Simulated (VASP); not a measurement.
Wanted: the native input for a VASP 6.6.1 run.

- Task: single point
- Functional: PBE
- Potentials or basis: VASP PAW PBE potentials, release 64 (In_d, Sb)
- Cutoff: 500 eV
- k mesh: 2 × 2 × 1
- Occupations: gaussian, width 0.1 eV
- Spin: no spin polarisation
- Dipole correction: no
- Further INCAR settings: ALGO = Normal; EDIFF = 1e-06; NBANDS = 26

The structure of InSb lies in POSCAR:

```
InSb
1.0
    2.7089495147     -3.8614399861      0.0000000000
    2.7089495147      3.8614399861      0.0000000000
    0.0000000000      0.0000000000      5.8271185346
In Sb
2 2
Direct
    0.2454339192      0.7545660808      0.4249983000
    0.7545660808      0.2454339192      0.9249983000
    0.3800250473      0.6199749527      0.9250017000
    0.6199749527      0.3800250473      0.4250017000
```

These files were run (other wordings do the same):

INCAR

```
SYSTEM = InSb
ALGO = Normal ; EDIFF = 1E-6
ENCUT = 500 ; GGA = PE
GGA_COMPAT = .FALSE. ; ISIF = 2
ISMEAR = 0 ; LASPH = .TRUE.
LCHARG = .FALSE. ; LREAL = .FALSE.
LWAVE = .FALSE. ; NBANDS = 26
NELM = 120 ; PREC = Accurate
SIGMA = 0.1
```

KPOINTS

```
k-points
0
G
  2 2 1
  0 0 0
```

Potentials or basis: VASP PAW PBE potentials, release 64 (In_d, Sb).

Run with:

```bash
$ cat potpaw_PBE.64/In_d/POTCAR potpaw_PBE.64/Sb/POTCAR > POTCAR
$ mpirun -np 1 vasp_std > vasp.out
```

It gave:

The pressure is 0.0 GPa, the largest force is 0.005 eV/Å and the band gap on the k mesh is zero (band 18 reaches 6.19 eV, above the bottom of band 19 at 4.71 eV).

Caveat: the k points lie up to 1.08 Å⁻¹ apart; spin-orbit coupling is left out, which moves the levels of the heavy elements.

It took 17 s on 1 thread of Intel Xeon 8259CL, on a shared host, peak memory 0.22 GiB.
